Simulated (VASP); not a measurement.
# MgC2 (P-3m1) in VASP: relaxation of cell and atoms with PBE

Aim: the relaxation of cell and atoms of MgC2 with PBE.

Program: VASP 6.6.1. These are calculated values, not measurements. Logs are shortened: lines on timing, memory, paths and dates and some standing lists are left out, and cuts for length are marked.

## Step 1: The cell of the first run

Symmetry: P-3m1, No. 164, trigonal system. Conventional cell: a = 3.100 Å, b = 3.100 Å, c = 4.960 Å, α = 90.00°, β = 90.00°, γ = 120.00°. Mg (site symmetry -3m) has 6 C at 2.18 Å within 2.9 Å. C (site symmetry 3m) has 3 Mg at 2.18 Å within 2.9 Å.

## Step 2: Relaxation of cell and atoms, PBE, target pressure 20 GPa, at which the enthalpy is minimised

INCAR

```
SYSTEM = MgC2
PREC = Accurate
ENCUT = 600
EDIFF = 1E-7
ISMEAR = 0
SIGMA = 0.01
LREAL = .FALSE.
LASPH = .TRUE.
NELM = 120
ALGO = Normal
ISIF = 3
LWAVE = .FALSE.
LCHARG = .FALSE.
GGA = PE
IBRION = 2
NSW = 80
EDIFFG = -0.01
PSTRESS = 200.0
GGA_COMPAT = .FALSE.
NELMIN = 4
```

KPOINTS

```
regular mesh
0
G
  8 8 5
  0 0 0
```

POSCAR

```
MgC2
1.0
    3.1000000000      0.0000000000      0.0000000000
   -1.5500000000      2.6846787517      0.0000000000
    0.0000000000      0.0000000000      4.9600000000
Mg C
1 2
Direct
    0.0000000000      0.0000000000      0.0000000000
    0.3333333333      0.6666666667      0.2500000000
    0.6666666667      0.3333333333      0.7500000000
```

Potentials or basis: VASP PAW PBE potentials, release 64 (Mg, C).

On the command line:

```sh
cat potpaw_PBE.64/Mg/POTCAR potpaw_PBE.64/C/POTCAR > POTCAR
mpirun -np 1 vasp_std > vasp.out
```

OUTCAR:

```text
SYSTEM = MgC2
   PREC = Accurate
   ENCUT = 600
   EDIFF = 1E-7
   ISMEAR = 0
   LREAL = .FALSE.
   LASPH = .TRUE.
   NELM = 120
   ISIF = 3
   GGA = PE
   IBRION = 2
   NSW = 80
   EDIFFG = -0.01
   PSTRESS = 200.0
   NELMIN = 4

 ion  position               nearest neighbor table
   1  0.000  0.000  0.000-   2 2.18   3 2.18   2 2.18   3 2.18   3 2.18   2 2.18
   2  0.333  0.667  0.250-   1 2.18   1 2.18   1 2.18
   3  0.667  0.333  0.750-   1 2.18   1 2.18   1 2.18

  LATTYP: Found a hexagonal cell.
 ALAT       =     3.1000000000
 C/A-ratio  =     1.6000000000

  Lattice vectors:

 A1 = (   3.1000000000,   0.0000000000,   0.0000000000)
 A2 = (  -1.5500000000,   2.6846787517,   0.0000000000)
 A3 = (   0.0000000000,   0.0000000000,   4.9600000000)

Analysis of symmetry for initial positions (statically):
=====================================================================
 Subroutine PRICEL returns:
 Original cell was already a primitive cell.

 Routine SETGRP: Setting up the symmetry group for a
 hexagonal supercell.

 Subroutine GETGRP returns: Found 12 space group operations
 (whereof 12 operations were pure point group operations)
 out of a pool of 24 trial point group operations.

The static configuration has the point symmetry D_3d.

Analysis of symmetry for dynamics (positions and initial velocities):
=====================================================================
 Subroutine PRICEL returns:
 Original cell was already a primitive cell.

 Routine SETGRP: Setting up the symmetry group for a
 hexagonal supercell.

 Subroutine GETGRP returns: Found 12 space group operations
 (whereof 12 operations were pure point group operations)
 out of a pool of 24 trial point group operations.

The dynamic configuration has the point symmetry D_3d.

 Subroutine INISYM returns: Found 12 space group operations
 (whereof 12 operations are pure point group operations),
 and found     1 'primitive' translations

----------------------------------------------------------------------------------------

                                     Primitive cell

  volume of cell :      41.2796

  direct lattice vectors                    reciprocal lattice vectors
     3.100000000  0.000000000  0.000000000     0.322580645  0.186242022  0.000000000
    -1.550000000  2.684678752  0.000000000     0.000000000  0.372484045  0.000000000
     0.000000000  0.000000000  4.960000000     0.000000000  0.000000000  0.201612903

  length of vectors
     3.100000000  3.100000000  4.960000000     0.372484045  0.372484045  0.201612903

  position of ions in fractional coordinates (direct lattice)
     0.000000000  0.000000000  0.000000000
     0.333333333  0.666666667  0.250000000
     0.666666667  0.333333333  0.750000000

  ion indices of the primitive-cell ions
   primitive index   ion index
                 1           1
                 2           2
                 3           3

----------------------------------------------------------------------------------------

 KPOINTS: regular mesh

Automatic generation of k-mesh.
 Grid dimensions read from file:
 generate k-points for:    8    8    5

 Generating k-lattice:

  Cartesian coordinates                     Fractional coordinates (reciprocal lattice)
     0.040322581  0.023280253  0.000000000     0.125000000 -0.000000000  0.000000000
     0.000000000  0.046560506  0.000000000     0.000000000  0.125000000  0.000000000
     0.000000000  0.000000000  0.040322581     0.000000000  0.000000000  0.200000000

  Length of vectors
     0.046560506  0.046560506  0.040322581

  Shift w.r.t. Gamma in fractional coordinates (k-lattice)
     0.000000000  0.000000000  0.000000000

 Subroutine IBZKPT returns following result:
 ===========================================

 Found     40 irreducible k-points:

 Following reciprocal coordinates:
            Coordinates               Weight
  0.000000  0.000000  0.000000      1.000000
  0.125000 -0.000000  0.000000      6.000000
  0.250000 -0.000000  0.000000      6.000000
  0.375000 -0.000000  0.000000      6.000000
  0.500000 -0.000000  0.000000      3.000000
  0.125000  0.125000  0.000000      6.000000
[... 16 lines left out ...]
 -0.125000  0.500000  0.200000     12.000000
  0.250000  0.250000  0.200000     12.000000
 [... further k-points ...]
   k-points           NKPTS =     40   k-points in BZ     NKDIM =     40   number of bands    NBANDS=      9
   number of dos      NEDOS =    301   number of ions     NIONS =      3
   total plane-waves  NPLWV =  31360
   dimension x,y,z NGX =    28 NGY =   28 NGZ =   40
   dimension x,y,z NGXF=    56 NGYF=   56 NGZF=   80
   ions per type =               1   2
   NGX,Y,Z   is equivalent  to a cutoff of  15.02, 15.02, 13.41 a.u.
   NGXF,Y,Z  is equivalent  to a cutoff of  30.03, 30.03, 26.81 a.u.
 SYSTEM =  MgC2
   PREC   = accura    normal or accurate (medium, high low for compatibility)
   ISTART =      0    job   : 0-new  1-cont  2-samecut
   ICHARG =      2    charge: 1-file 2-atom 10-const
   ISPIN  =      1    spin polarized calculation?
   LNONCOLLINEAR =      F non collinear calculations
   LSORBIT =      F    spin-orbit coupling
   LASPH  =      T    aspherical Exc in radial PAW
   ENCUT  =  600.0 eV  44.10 Ry    6.64 a.u.   6.19  6.19  9.91*2*pi/ulx,y,z
   NELM   =    120;   NELMIN=  4; NELMDL= -5     # of ELM steps
   EDIFF  = 0.1E-06   stopping-criterion for ELM
   LREAL  =      F    real-space projection
   EDIFFG = -.1E-01   stopping-criterion for IOM
   NSW    =     80    number of steps for IOM
   IBRION =      2    ionic relax: 0-MD 1-quasi-New 2-CG
   NFREE  =      1    steps in history (QN), initial steepest desc. (CG)
   ISIF   =      3    stress and relaxation
   ISYM   =      2    0-nonsym 1-usesym 2-fastsym
   POTIM  = 0.5000    time-step for ionic-motion
   TEBEG  =    0.0;   TEEND  =   0.0 temperature during run
   PSTRESS=  200.0 pullay stress
   NELECT =      10.0000    total number of electrons
   NUPDOWN=      -1.0000    fix difference up-down
   EMIN   =  10.00;   EMAX   =-10.00  energy-range for DOS
   EFERMI =   0.00;   METHOD = LEGACY
   ISMEAR =     0;   SIGMA  =   0.01  broadening in eV -4-tet -1-fermi 0-gaus
   EFERMI_NEDOS =   21; number of points for ismear=-14 and -15
   IALGO  =     38    algorithm
   IMIX   =      4    mixing-type and parameters
     AMIX     =   0.40;   BMIX     =  1.00
     AMIX_MAG =   1.60;   BMIX_MAG =  1.00
  volume/ion in A,a.u.               =      13.76        92.86
  Fermi-wavevector in a.u.,A,eV,Ry     =   1.020539  1.928539 14.170465  1.041500
  Thomas-Fermi vector in A             =   2.154114
   LORBIT       =      0    0 simple, 1 ext, 2 COOP (PROOUT), +10 PAW based schemes
   GGA     = PE    functional components
   LHFCALC =     F    Hartree Fock is set to
   AEXX    =    0.0000 exact exchange contribution
   IVDW    =     0    specifies the selected vdW correction
   LEPSILON=     F    determine dielectric tensor
   LRPA    =     F    only Hartree local field effects (RPA)
 conjugate gradient relaxation of ions
 non-spin polarized calculation
 Gauss-broadening in eV      SIGMA  =   0.01
  energy-cutoff  :      600.00
  volume of cell :       41.28
 maximum number of plane-waves:      1388
 NGX is ok and might be reduce to    28

--------------------------------------- Ionic step        1  -------------------------------------------

 number of electron      10.0000000 magnetization

 Free energy of the ion-electron system (eV)
  ---------------------------------------------------
  ext. energy  EPLUGINS =         0.00000000
  ---------------------------------------------------
  free energy    TOTEN  =       -10.22978331 eV

  energy without entropy =      -10.22955811  energy(sigma->0) =      -10.22967071

 E-fermi :   1.7040     XC(G=0):  -9.6185

 val. band max:        1.6735910287   @ k =   0.2500  -0.0000   0.0000
 cond. band min:       1.7055163649   @ k =   0.0000   0.1250   0.4000
 fundamental gap:      0.0319253362
 Fermi energy:         1.7039734466

 k-point     1 :       0.0000    0.0000    0.0000
  band No.  band energies     occupation
      1     -10.0624      2.00000
      2      -7.1416      2.00000
      3      -1.7697      2.00000
      4       2.8772      0.00000
      5       2.8772      0.00000
      6       3.7098      0.00000
      7       3.7098      0.00000
      8       3.9889      0.00000
      9      11.4904      0.00000
[... 675 lines left out ...]
 k-point    24 :       0.2500    0.2500    0.2000
  band No.  band energies     occupation
      1      -6.2810      2.00000
      2      -1.9351      2.00000
      3       0.4951      2.00000
      4       3.2032      2.00000
      5       6.6942      2.00000
      6      13.3773      0.00000
      7      13.8290      0.00000
      8      16.6788      0.00000
      9      16.7288      0.00000

 [... further k-points ...]

[... ionic steps 4 to 26 ...]

--------------------------------------- Ionic step       27  -------------------------------------------

 number of electron      10.0000000 magnetization

------------------------ aborting loop because EDIFF is reached ----------------------------------------

  FORCE on cell =-STRESS in cart. coord.  units (eV):
  Direction    XX          YY          ZZ          XY          YZ          ZX
  --------------------------------------------------------------------------------------
  -------------------------------------------------------------------------------------
  Total        2.8555840      2.8555840      2.8627795      0.0000000      0.0000000     -0.0000000
  in kB      199.7941772    199.7941772    200.2976151      0.0000000      0.0000000     -0.0000000
  external PRESSURE =      -0.0380101 kB  Pullay stress =     200.0000000 kB
[... 63 lines left out ...]
  enthalpy is  TOTEN    =       -15.1431082588 eV   P V=        2.8584286830

--------------------------------------- Ionic step       29  -------------------------------------------

 number of electron      10.0000000 magnetization

 Free energy of the ion-electron system (eV)
  ---------------------------------------------------
  ext. energy  EPLUGINS =         0.00000000
  ---------------------------------------------------
  free energy    TOTEN  =       -18.00138660 eV

  energy without entropy =      -18.00138660  energy(sigma->0) =      -18.00138660

 E-fermi :   9.4241     XC(G=0): -12.1162

 val. band max:        9.3598573843   @ k =   0.1250  -0.0000   0.4000
 cond. band min:      11.1256008911   @ k =   0.5000  -0.0000   0.0000
 fundamental gap:      1.7657435068
 Fermi energy:         9.4240796986

 k-point     1 :       0.0000    0.0000    0.0000
  band No.  band energies     occupation
      1     -10.6863      2.00000
      2       0.1074      2.00000
      3       3.9545      2.00000
      4       6.3505      2.00000
      5       6.3505      2.00000
      6      14.4746      0.00000
      7      14.4746      0.00000
      8      16.4386      0.00000
      9      16.7620      0.00000
[... 306 lines left out ...]
  FREE ENERGIE OF THE ION-ELECTRON SYSTEM (eV)
  ---------------------------------------------------
  free  energy   TOTEN  =       -18.0013866046 eV

  energy  without entropy=      -18.0013866046  energy(sigma->0) =      -18.00138660

  enthalpy is  TOTEN    =       -15.1431238687 eV   P V=        2.8582627359

 reached required accuracy - stopping structural energy minimisation
```

Run time: 3.6 min. Hardware: 1 thread of Intel Xeon 8481C, shared host; peak memory 0.21 GiB.

Results:

```yaml
Free_energy: -18.0014 eV
Relaxed_volume: 7.63 Å³/atom
Relaxed_cell: a = 2.597 Å, b = 2.597 Å, c = 3.920 Å, α = 90.00°, β = 90.00°, γ = 120.00°
Space_group_after_relaxing_to_0.1_Å: P-3m1 (No. 164)
Energy_change_on_relaxing_the_run_minimises_the_enthalpy: -2590.5 meV/atom
Ionic_steps: 29
Pressure_after_relaxing: 20.1 GPa
Largest_force_after_relaxing: 0.006 eV/Å
Band_gap_on_the_k_mesh: 1.77 eV (least direct gap 3.61 eV)
```

Forces on the atoms (eV/Å):
```
Mg   0.000  0.000  0.000
C    0.000  0.000  0.006
C    0.000  0.000 -0.006
```

Step by step:
| step | energy change (eV) | largest force (eV/Å) | pressure (GPa) | volume (Å³) |
| --- | --- | --- | --- | --- |
| 1 | 0.0000 | 1.1271 | 2.24 | 41.28 |
| 2 | 0.2757 | 3.6669 | 23.88 | 32.81 |
| 3 | 0.5126 | 4.7149 | 34.36 | 30.57 |
| 4 | 0.2850 | 5.7552 | 37.68 | 29.01 |
| 5 | -1.0473 | 10.4508 | 50.37 | 24.58 |
| 6 | -3.3444 | 7.6727 | 160.08 | 16.87 |
| 7 | -3.6212 | 9.7099 | 133.75 | 17.77 |
| 8 | -3.4781 | 8.4860 | 149.73 | 17.20 |
| 9 | -3.6760 | 6.3117 | 154.32 | 16.90 |
| 10 | -3.6984 | 4.3589 | 159.58 | 16.65 |
| 11 | -4.0247 | 4.0697 | 147.27 | 16.93 |
| 12 | -4.8832 | 3.2648 | 114.37 | 17.80 |
| 13 | -6.1274 | 1.9132 | 63.58 | 19.62 |
| 14 | -7.2016 | 0.0354 | 3.34 | 23.60 |
| 15 | -7.1648 | 0.1610 | 7.14 | 23.22 |
| 16 | -7.2728 | 0.2300 | 8.11 | 23.16 |
| 17 | -7.5325 | 0.3500 | 11.89 | 22.96 |
| 18 | -7.6829 | 0.9415 | 24.81 | 22.42 |
| 19 | -7.6909 | 0.8863 | 23.51 | 22.47 |
| 20 | -7.7290 | 0.3787 | 22.29 | 22.62 |
| 21 | -7.7526 | 0.0677 | 21.29 | 22.76 |
| 22 | -7.7533 | 0.0851 | 21.25 | 22.76 |
| 23 | -7.7649 | 0.0398 | 20.34 | 22.85 |
| 24 | -7.7752 | 0.0031 | 19.49 | 22.93 |
| 25 | -7.7746 | 0.0004 | 19.55 | 22.92 |
| 26 | -7.7726 | 0.0164 | 19.87 | 22.91 |
| 27 | -7.7718 | 0.0225 | 20.00 | 22.90 |
| 28 | -7.7718 | 0.0233 | 20.01 | 22.90 |
| 29 | -7.7716 | 0.0059 | 20.06 | 22.90 |

Final structure:
```
Mg C
1.0
     2.59697    0.00000    0.00000
    -1.29848    2.24904    0.00000
     0.00000    0.00000    3.92030
Mg C
1 2
Direct
  0.00000 0.00000 0.00000
  0.33333 0.66667 0.43618
  0.66667 0.33333 0.56382
```

Levels at points of the mesh, in eV from the valence-band top:
| k point | band 2 | band 3 | band 4 | band 5 | band 6 | band 7 | band 8 | band 9 |
| --- | --- | --- | --- | --- | --- | --- | --- | --- |
| (0.00, 0.00, 0.00) | -9.25 | -5.41 | -3.01 | -3.01 | 5.11 | 5.11 | 7.08 | 7.40 |
| (0.50, 0.00, 0.00) | -13.55 | -6.11 | -5.20 | -2.85 | 1.77 | 3.40 | 3.60 | 9.34 |

Caveat: the cell is relaxed towards a set pressure, so the run minimises the enthalpy, not the energy; the volume moved by over 15 % at a fixed basis, so the end points are rough. A k mesh can miss the band edges.
